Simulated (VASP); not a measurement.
# SiGe3Ru (Pm-3m) in VASP: single point with PBE

Aim: the single point of SiGe3Ru with PBE.

Everything below comes from runs of VASP 6.6.1. Logs are shortened: lines on timing, memory, paths and dates and some standing lists are left out, and cuts for length are marked.

## (1) The cell of the first run

It takes space group Pm-3m (No. 221, cubic). Conventional cell: a = 4.678 Å, b = 4.678 Å, c = 4.678 Å, α = 90.00°, β = 90.00°, γ = 90.00°. Si (site symmetry m-3m) has 6 Ge at 2.34 Å within 3.1 Å. Ge (site symmetry 4/mmm) has 2 Si at 2.34 Å within 3.1 Å. Ru (site symmetry m-3m) has 12 Ge at 3.31 Å and 8 Si at 4.05 Å within 4.3 Å.

The cell was generated, and may not be a known phase.

## (2) Single point, PBE, collinear spin, ferromagnetic start

The input, INCAR:

```
SYSTEM = SiGe3Ru
ALGO = Normal
EDIFF = 1E-6
ENCUT = 500
GGA = PE
GGA_COMPAT = .False.
ISIF = 2
ISMEAR = 0
ISPIN = 2
LASPH = .True.
LCHARG = .False.
LMAXMIX = 4
LORBIT = 11
LREAL = .False.
LWAVE = .False.
MAGMOM = 0 0 0 0 1.6
NBANDS = 42
NELM = 200
PREC = Accurate
SIGMA = 0.1
```

The input, KPOINTS:

```
k-points
0
Gamma
  8 8 8
  0 0 0
```

The input, POSCAR:

```
SiGe3Ru
1.0
    4.6775979627      0.0000000000      0.0000000000
    0.0000000000      4.6775979627      0.0000000000
    0.0000000000      0.0000000000      4.6775979627
Si Ge Ru
1 3 1
Direct
    0.5000000000      0.5000000000      0.5000000000
    0.0000000000      0.5000000000      0.5000000000
    0.5000000000      0.0000000000      0.5000000000
    0.5000000000      0.5000000000      0.0000000000
    0.0000000000      0.0000000000      0.0000000000
```

Potentials or basis: VASP PAW PBE potentials, release 64 (Si, Ge_d, Ru_pv).

Started as:

```console
cat potpaw_PBE.64/Si/POTCAR potpaw_PBE.64/Ge_d/POTCAR potpaw_PBE.64/Ru_pv/POTCAR > POTCAR
mpirun -np 1 vasp_std > vasp.out
```

OUTCAR:

```text
SYSTEM = SiGe3Ru
   EDIFF = 1E-6
   ENCUT = 500
   GGA = PE
   ISIF = 2
   ISMEAR = 0
   ISPIN = 2
   LASPH = .True.
   LORBIT = 11
   LREAL = .False.
   NELM = 200
   PREC = Accurate

 ion  position               nearest neighbor table
   1  0.500  0.500  0.500-   2 2.34   3 2.34   4 2.34   4 2.34   3 2.34   2 2.34
   2  0.000  0.500  0.500-   1 2.34   1 2.34
   3  0.500  0.000  0.500-   1 2.34   1 2.34
   4  0.500  0.500  0.000-   1 2.34   1 2.34
   5  0.000  0.000  0.000-

  LATTYP: Found a simple cubic cell.
 ALAT       =     4.6775979627

  Lattice vectors:

 A1 = (   4.6775979627,   0.0000000000,   0.0000000000)
 A2 = (   0.0000000000,   4.6775979627,   0.0000000000)
 A3 = (   0.0000000000,   0.0000000000,   4.6775979627)

Analysis of symmetry for initial positions (statically):
=====================================================================
 Subroutine PRICEL returns:
 Original cell was already a primitive cell.

 Routine SETGRP: Setting up the symmetry group for a
 simple cubic supercell.

 Subroutine GETGRP returns: Found 48 space group operations
 (whereof 48 operations were pure point group operations)
 out of a pool of 48 trial point group operations.

The static configuration has the point symmetry O_h .

Analysis of symmetry for dynamics (positions and initial velocities):
=====================================================================
 Subroutine PRICEL returns:
 Original cell was already a primitive cell.

 Routine SETGRP: Setting up the symmetry group for a
 simple cubic supercell.

 Subroutine GETGRP returns: Found 48 space group operations
 (whereof 48 operations were pure point group operations)
 out of a pool of 48 trial point group operations.

The dynamic configuration has the point symmetry O_h .

Analysis of structural, dynamic, and magnetic symmetry:
=====================================================================
 Subroutine PRICEL returns:
 Original cell was already a primitive cell.

 Routine SETGRP: Setting up the symmetry group for a
 simple cubic supercell.

 Subroutine GETGRP returns: Found 48 space group operations
 (whereof 48 operations were pure point group operations)
 out of a pool of 48 trial point group operations.

The overall configuration has the point symmetry O_h .

 Subroutine INISYM returns: Found 48 space group operations
 (whereof 48 operations are pure point group operations),
 and found     1 'primitive' translations

----------------------------------------------------------------------------------------

                                     Primitive cell

  volume of cell :     102.3455

  direct lattice vectors                    reciprocal lattice vectors
     4.677597963  0.000000000  0.000000000     0.213784940  0.000000000  0.000000000
     0.000000000  4.677597963  0.000000000     0.000000000  0.213784940  0.000000000
     0.000000000  0.000000000  4.677597963     0.000000000  0.000000000  0.213784940

  length of vectors
     4.677597963  4.677597963  4.677597963     0.213784940  0.213784940  0.213784940

  position of ions in fractional coordinates (direct lattice)
     0.500000000  0.500000000  0.500000000
     0.000000000  0.500000000  0.500000000
     0.500000000  0.000000000  0.500000000
     0.500000000  0.500000000  0.000000000
     0.000000000  0.000000000  0.000000000

  ion indices of the primitive-cell ions
   primitive index   ion index
                 1           1
                 2           2
                 3           3
                 4           4
                 5           5

----------------------------------------------------------------------------------------

 KPOINTS: k-points

Automatic generation of k-mesh.
 Grid dimensions read from file:
 generate k-points for:    8    8    8

 Generating k-lattice:

  Cartesian coordinates                     Fractional coordinates (reciprocal lattice)
     0.026723118  0.000000000  0.000000000     0.125000000  0.000000000  0.000000000
     0.000000000  0.026723118  0.000000000     0.000000000  0.125000000  0.000000000
     0.000000000  0.000000000  0.026723118     0.000000000  0.000000000  0.125000000

  Length of vectors
     0.026723118  0.026723118  0.026723118

  Shift w.r.t. Gamma in fractional coordinates (k-lattice)
     0.000000000  0.000000000  0.000000000

 Subroutine IBZKPT returns following result:
 ===========================================

 Found     35 irreducible k-points:

 Following reciprocal coordinates:
            Coordinates               Weight
  0.000000  0.000000  0.000000      1.000000
  0.125000  0.000000  0.000000      6.000000
  0.250000  0.000000  0.000000      6.000000
  0.375000  0.000000  0.000000      6.000000
  0.500000  0.000000  0.000000      3.000000
  0.125000  0.125000  0.000000     12.000000
[... 16 lines left out ...]
  0.375000  0.375000  0.125000     24.000000
  0.500000  0.375000  0.125000     24.000000
 [... further k-points ...]
   k-points           NKPTS =     35   k-points in BZ     NKDIM =     35   number of bands    NBANDS=     42
   number of dos      NEDOS =    301   number of ions     NIONS =      5
   total plane-waves  NPLWV =  46656
   dimension x,y,z NGX =    36 NGY =   36 NGZ =   36
   dimension x,y,z NGXF=    72 NGYF=   72 NGZF=   72
   ions per type =               1   3   1
   NGX,Y,Z   is equivalent  to a cutoff of  12.79, 12.79, 12.79 a.u.
   NGXF,Y,Z  is equivalent  to a cutoff of  25.59, 25.59, 25.59 a.u.
 SYSTEM =  SiGe3Ru
   PREC   = accura    normal or accurate (medium, high low for compatibility)
   ISTART =      0    job   : 0-new  1-cont  2-samecut
   ICHARG =      2    charge: 1-file 2-atom 10-const
   ISPIN  =      2    spin polarized calculation?
   LNONCOLLINEAR =      F non collinear calculations
   LSORBIT =      F    spin-orbit coupling
   LASPH  =      T    aspherical Exc in radial PAW
   ENCUT  =  500.0 eV  36.75 Ry    6.06 a.u.   8.53  8.53  8.53*2*pi/ulx,y,z
   NELM   =    200;   NELMIN=  2; NELMDL= -5     # of ELM steps
   EDIFF  = 0.1E-05   stopping-criterion for ELM
   LREAL  =      F    real-space projection
   EDIFFG = 0.1E-04   stopping-criterion for IOM
   NSW    =      0    number of steps for IOM
   IBRION =     -1    ionic relax: 0-MD 1-quasi-New 2-CG
   NFREE  =      0    steps in history (QN), initial steepest desc. (CG)
   ISIF   =      2    stress and relaxation
   ISYM   =      2    0-nonsym 1-usesym 2-fastsym
   POTIM  = 0.5000    time-step for ionic-motion
   TEBEG  =    0.0;   TEEND  =   0.0 temperature during run
   PSTRESS=    0.0 pullay stress
   NELECT =      60.0000    total number of electrons
   NUPDOWN=      -1.0000    fix difference up-down
   EMIN   =  10.00;   EMAX   =-10.00  energy-range for DOS
   EFERMI =   0.00;   METHOD = LEGACY
   ISMEAR =     0;   SIGMA  =   0.10  broadening in eV -4-tet -1-fermi 0-gaus
   EFERMI_NEDOS =   21; number of points for ismear=-14 and -15
   IALGO  =     38    algorithm
   IMIX   =      4    mixing-type and parameters
     AMIX     =   0.40;   BMIX     =  1.00
     AMIX_MAG =   1.60;   BMIX_MAG =  1.00
  volume/ion in A,a.u.               =      20.47       138.13
  Fermi-wavevector in a.u.,A,eV,Ry     =   1.370153  2.589213 25.542474  1.877319
  Thomas-Fermi vector in A             =   2.495965
   LORBIT       =     11    0 simple, 1 ext, 2 COOP (PROOUT), +10 PAW based schemes
   GGA     = PE    functional components
   LHFCALC =     F    Hartree Fock is set to
   AEXX    =    0.0000 exact exchange contribution
   IVDW    =     0    specifies the selected vdW correction
   LEPSILON=     F    determine dielectric tensor
   LRPA    =     F    only Hartree local field effects (RPA)
 spin polarized calculation
 Gauss-broadening in eV      SIGMA  =   0.10
  energy-cutoff  :      500.00
  volume of cell :      102.35
 maximum number of plane-waves:      2624
 NGX is ok and might be reduce to    36
   NGX = 17   NGY = 17   NGZ = 17

 number of electron      60.0000066 magnetization       1.6067143

 Free energy of the ion-electron system (eV)
  ---------------------------------------------------
  ext. energy  EPLUGINS =         0.00000000
  ---------------------------------------------------
  free energy    TOTEN  =       -22.46267525 eV

  energy without entropy =      -22.43742013  energy(sigma->0) =      -22.45004769

 E-fermi :   5.9593     XC(G=0): -10.6586

 val. band max:        5.9566909959   @ k =   0.5000   0.5000   0.2500
 cond. band min:       5.9637333008   @ k =   0.5000   0.3750   0.1250
 fundamental gap:      0.0070423049
 Fermi energy:         5.9593103243

 spin component 1

 k-point     1 :       0.0000    0.0000    0.0000
  band No.  band energies     occupation
      1     -36.4981      1.00000
      2     -36.4981      1.00000
      3     -36.4981      1.00000
      4     -18.7877      1.00000
      5     -18.7413      1.00000
      6     -18.7413      1.00000
[... 1069 lines left out ...]
     41      14.4644      0.00000
     42      14.9889      0.00000

 [... further k-points ...]

 spin component 2

 k-point     1 :       0.0000    0.0000    0.0000
  band No.  band energies     occupation
      1     -35.3158      1.00000
      2     -35.3158      1.00000
      3     -35.3158      1.00000
      4     -18.7894      1.00000
      5     -18.7493      1.00000
      6     -18.7493      1.00000
[... 1069 lines left out ...]
     41      14.5175      0.00000
     42      15.0936      0.00000

 [... further k-points ...]

------------------------ aborting loop because EDIFF is reached ----------------------------------------

  FORCE on cell =-STRESS in cart. coord.  units (eV):
  Direction    XX          YY          ZZ          XY          YZ          ZX
  --------------------------------------------------------------------------------------
  -------------------------------------------------------------------------------------
  Total       -0.0602122     -0.0602122     -0.0602122     -0.0000000      0.0000000     -0.0000000
  in kB       -0.9425971     -0.9425971     -0.9425971     -0.0000000      0.0000000     -0.0000000
  external PRESSURE =      -0.9425971 kB  Pullay stress =       0.0000000 kB

 VOLUME and BASIS-vectors are now :
 -----------------------------------------------------------------------------
  energy-cutoff  :      500.00
  volume of cell :      102.35
      direct lattice vectors                 reciprocal lattice vectors
     4.677597963  0.000000000  0.000000000     0.213784940  0.000000000  0.000000000
     0.000000000  4.677597963  0.000000000     0.000000000  0.213784940  0.000000000
     0.000000000  0.000000000  4.677597963     0.000000000  0.000000000  0.213784940

 POSITION                                       TOTAL-FORCE (eV/Angst)
 -----------------------------------------------------------------------------------
      2.33880      2.33880      2.33880         0.000000      0.000000      0.000000
      0.00000      2.33880      2.33880         0.000000      0.000000      0.000000
      2.33880      0.00000      2.33880         0.000000      0.000000      0.000000
      2.33880      2.33880      0.00000         0.000000      0.000000      0.000000
      0.00000      0.00000      0.00000         0.000000      0.000000      0.000000
 -----------------------------------------------------------------------------------
    total drift:                                0.000000      0.000000      0.000000

  FREE ENERGIE OF THE ION-ELECTRON SYSTEM (eV)
  ---------------------------------------------------
  free  energy   TOTEN  =       -22.4626752540 eV

  energy  without entropy=      -22.4374201317  energy(sigma->0) =      -22.45004769

 total charge

# of ion       s       p       d       tot
------------------------------------------
    1        0.804   0.912   0.000   1.716
    2        1.242   1.001  10.027  12.270
    3        1.242   1.001  10.027  12.270
    4        1.242   1.001  10.027  12.270
    5        0.219   6.031   5.980  12.230
--------------------------------------------------
tot          4.748   9.947  36.062  50.757

 magnetization (x)

# of ion       s       p       d       tot
------------------------------------------
    1       -0.001  -0.000   0.000  -0.001
    2        0.001  -0.025   0.000  -0.024
    3        0.001  -0.025   0.000  -0.024
    4        0.001  -0.025   0.000  -0.024
    5        0.019   0.012   1.556   1.587
--------------------------------------------------
tot          0.020  -0.063   1.556   1.513
```

Wall time 3.8 min (1 thread of AMD EPYC 7R13 (Zen 3), shared host); peak memory 0.35 GiB.

Results:

| Item | Value |
| --- | --- |
| Free energy | -22.4627 eV |
| Pressure | -0.1 GPa |
| Net moment | 1.61 μB per cell |
| Site moments | Si -0.00; Ge -0.02; Ru +1.59 μB |
| Valence electrons inside the program's atomic spheres | Si 1.72; Ge 12.27; Ru 12.23 |

Levels at points of the mesh, in eV from the Fermi level:
Spin up:
| k point | band 28 | band 29 | band 30 | band 31 | band 32 | band 33 | band 34 | band 35 |
| --- | --- | --- | --- | --- | --- | --- | --- | --- |
| (0.00, 0.00, 0.00) | -1.27 | -1.27 | -1.27 | 1.70 | 1.70 | 1.70 | 1.87 | 1.87 |
| (0.50, 0.00, 0.00) | -1.26 | -1.22 | -1.15 | -0.67 | -0.67 | 2.00 | 3.03 | 3.07 |
| (0.50, 0.50, 0.00) | -1.22 | -0.88 | 0.06 | 0.06 | 1.41 | 1.41 | 1.69 | 3.56 |
| (0.50, 0.50, 0.50) | -0.91 | -0.91 | -0.91 | -0.08 | 1.80 | 1.80 | 4.21 | 4.21 |
Spin down:
```
           k point  band 26  band 27  band 28  band 29  band 30  band 31  band 32  band 33
(0.00, 0.00, 0.00)    -0.46    -0.46    -0.46    -0.02    -0.02     1.72     1.72     1.72
(0.50, 0.00, 0.00)    -1.08    -0.69    -0.69    -0.59    -0.59    -0.39     0.09     2.63
(0.50, 0.50, 0.00)    -1.75    -0.07     0.06     0.06     0.12     0.16     1.67     1.82
(0.50, 0.50, 0.50)    -0.07    -0.07    -0.07     0.25     0.25     0.35     1.78     1.78
```
